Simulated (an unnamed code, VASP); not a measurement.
**Cu in VASP and in the unnamed code**

```
Cu
1.0
     2.55619    0.00000    0.00000
     0.00000    2.55619    0.00000
     0.00000    0.00000   32.07500
Cu
11
Cartesian
  2.5562 0.0000 7.2647
  1.2781 1.2781 8.9678
  0.0000 2.5562 10.7427
  1.2781 1.2781 12.5096
  2.5562 2.5562 14.2753
  1.2781 1.2781 16.0375
  0.0000 2.5562 17.7997
  1.2781 1.2781 19.5654
  0.0000 2.5562 21.3323
  1.2781 1.2781 23.1072
  2.5562 2.5562 24.8103
```

Alike in both runs: functional r2SCAN; k mesh 15 × 15 × 1; occupations gaussian, width 0.1 eV; no spin polarisation.

The unnamed code relaxed the structure, and its values are those at the end. VASP's run is a single point on that final structure, the one shown.

```csv
,VASP,unnamed code
version,VASP 6.6.1,unnamed code
potentials or method,"VASP PAW PBE potentials, release 64 (Cu)","scalar-relativistic, plane waves, PAW"
plane-wave cutoff (eV),520,500
valence electrons in the cell,121,209
```

The unnamed code gave:

* gap on the k mesh at the Fermi level (eV): none
* rms of the force components (eV/Å): 0.000

Problem. What did VASP give for the same quantities?

Solution. gap on the k mesh at the Fermi level (eV): none; rms of the force components (eV/Å): 0.007.

VASP's potentials were made for PBE, not for r2SCAN. A gap of «none» marks a metal or a gap that the smearing closes. VASP's potentials hold 121 valence electrons a cell and the unnamed code's 209, so a difference there can come from the potentials and not from the codes. The unnamed code's warnings: xc potential rough in thin density.

Time and hardware:

|  | VASP | unnamed code |
| --- | --- | --- |
| wall time | not given | 33 s |
| run on | 4 cores (one MPI rank each) | 8 threads |
| processor | Intel Xeon Platinum 8259CL (Skylake/Cascade Lake) | Intel Xeon 6975P-C (Granite Rapids) |
| launch command | `mpirun -np 4 vasp_std > vasp.out` | `dft run input.yaml --threads 8 --pin off --max-ram 20480MiB --backend cpu --events-out ev --progress --plain --runs-dir out` |

Each run was timed once on a host shared with other jobs, which can slow it. The unnamed code's time covers its whole relaxation, of 2 steps. The unnamed code was a development build.
